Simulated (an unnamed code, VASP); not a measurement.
Ti4Ge: VASP beside the unnamed code

```
Ti Ge
1.0
     2.97118    0.00000    0.00000
    -1.48559    2.57312    0.00000
     0.00000    0.00000   11.22019
Ti Ge
4 1
Direct
  0.33333 0.66667 0.19465
  0.66667 0.33333 0.39435
  0.33333 0.66667 0.60565
  0.66667 0.33333 0.80535
  0.00000 0.00000 0.00000
```

Alike in both runs: functional PBE; k mesh 12 × 12 × 4; occupations gaussian, width 0.1 eV; no spin polarisation.

The unnamed code relaxed the structure, and its values are those at the end. VASP's run is a single point on that final structure, the one shown.

|  | VASP | unnamed code |
| --- | --- | --- |
| version | VASP 6.6.1 | unnamed code |
| potentials or method | VASP PAW PBE potentials, release 64 (Ti_sv, Ge_d) | scalar-relativistic, plane waves, PAW |
| plane-wave cutoff (eV) | 620 | 420 |
| valence electrons in the cell | 62 | 62 |

The unnamed code gave:

* gap on the k mesh at the Fermi level (eV): none
* pressure (GPa): 0.0
* rms of the force components (eV/Å): 0.003

Question: Which values does VASP return?

Answer: gap on the k mesh at the Fermi level (eV): none; pressure (GPa): -0.2; rms of the force components (eV/Å): 0.004.

A gap of «none» marks a metal or a gap that the smearing closes.

Cost of the runs:

- unnamed code: 61 s of wall time on 1 thread of an Intel Xeon at 2.7 GHz, started by `dft run input.yaml --threads 1 --pin off --max-ram 2560MiB --backend cpu --events-out ev --progress --plain --runs-dir out`.

Each time is that of a single run on a host shared with other jobs, which can slow it. The unnamed code's time covers its whole relaxation, of 4 steps. The unnamed code was a development build. These times show the scale of the cost.
